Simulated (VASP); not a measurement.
A run of VASP 6.6.1:

The input INCAR:

```
PREC = Accurate ; ENCUT = 520
EDIFF = 1E-7 ; ISMEAR = -1
SIGMA = 0.01 ; LREAL = Auto
LASPH = T ; NELM = 60
ALGO = Normal ; ISIF = 2
LWAVE = F ; LCHARG = T
GGA = PE ; LELF = T
LVHAR = T ; NBANDS = 243
NELECT = 424.0 ; LUSENCCL = F
```

File KPOINTS:

```
regular mesh
0
Gamma
  2 2 2
```

The input POSCAR:

```
Ca26O27
1.0
    0.0000000000      7.2195000000      7.2195000000
    7.2195000000      0.0000000000      7.2195000000
    7.2195000000      7.2195000000      0.0000000000
Ca O
26 27
Direct
    0.0000000000      0.0000000000      0.3258179068
    0.0000000000      0.0000000000      0.6741820932
    0.0000000000      0.3258179068      0.0000000000
   -0.0013785099      0.3337928366      0.3337928366
    0.0000000000      0.3258179068      0.6741820932
    0.0000000000      0.6741820932      0.0000000000
    0.0000000000      0.6741820932      0.3258179068
    0.0013785099      0.6662071634      0.6662071634
    0.3258179068      0.0000000000      0.0000000000
    0.3337928366     -0.0013785099      0.3337928366
    0.3258179068      0.0000000000      0.6741820932
    0.3337928366      0.3337928366     -0.0013785099
    0.3337928366      0.3337928366      0.3337928366
    0.3340947904      0.3340947904      0.6659052096
    0.3258179068      0.6741820932      0.0000000000
    0.3340947904      0.6659052096      0.3340947904
    0.3340947904      0.6659052096      0.6659052096
    0.6741820932      0.0000000000      0.0000000000
    0.6741820932      0.0000000000      0.3258179068
    0.6662071634      0.0013785099      0.6662071634
    0.6741820932      0.3258179068      0.0000000000
    0.6659052096      0.3340947904      0.3340947904
    0.6659052096      0.3340947904      0.6659052096
    0.6662071634      0.6662071634      0.0013785099
    0.6659052096      0.6659052096      0.3340947904
    0.6662071634      0.6662071634      0.6662071634
    0.1667634172      0.1667634172      0.1667634172
    0.1667634172      0.1667634172      0.4997097483
    0.1788716097      0.1788716097      0.8211283903
    0.1667634172      0.4997097483      0.1667634172
    0.1659873390      0.5000000000      0.5000000000
    0.1659873390      0.5000000000      0.8340126610
    0.1788716097      0.8211283903      0.1788716097
    0.1659873390      0.8340126610      0.5000000000
    0.1788716097      0.8211283903      0.8211283903
    0.4997097483      0.1667634172      0.1667634172
    0.5000000000      0.1659873390      0.5000000000
    0.5000000000      0.1659873390      0.8340126610
    0.5000000000      0.5000000000      0.1659873390
    0.5000000000      0.5000000000      0.5000000000
    0.5000000000      0.5000000000      0.8340126610
    0.5000000000      0.8340126610      0.1659873390
    0.5000000000      0.8340126610      0.5000000000
    0.5002902517      0.8332365828      0.8332365828
    0.8211283903      0.1788716097      0.1788716097
    0.8340126610      0.1659873390      0.5000000000
    0.8211283903      0.1788716097      0.8211283903
    0.8340126610      0.5000000000      0.1659873390
    0.8340126610      0.5000000000      0.5000000000
    0.8332365828      0.5002902517      0.8332365828
    0.8211283903      0.8211283903      0.1788716097
    0.8332365828      0.8332365828      0.5002902517
    0.8332365828      0.8332365828      0.8332365828
```

Potentials or basis: VASP PAW PBE potentials, release 64 (Ca_sv, O).

Command:

```bash
$ cat potpaw_PBE.64/Ca_sv/POTCAR potpaw_PBE.64/O/POTCAR > POTCAR
$ mpirun -np 1 vasp_std > vasp.out
```

Hardware: 1 × NVIDIA H100 80GB with 1 thread of AMD EPYC 7R13 Processor (Zen 3), with other jobs on the host.

Q: Estimate the wall time of this run.

A: Wall time 3 min on 1 × NVIDIA H100 80GB with 1 thread of AMD EPYC 7R13 Processor (Zen 3), on a shared host, peak memory 2 GiB. Counts: scf iterations 22, k points 3.
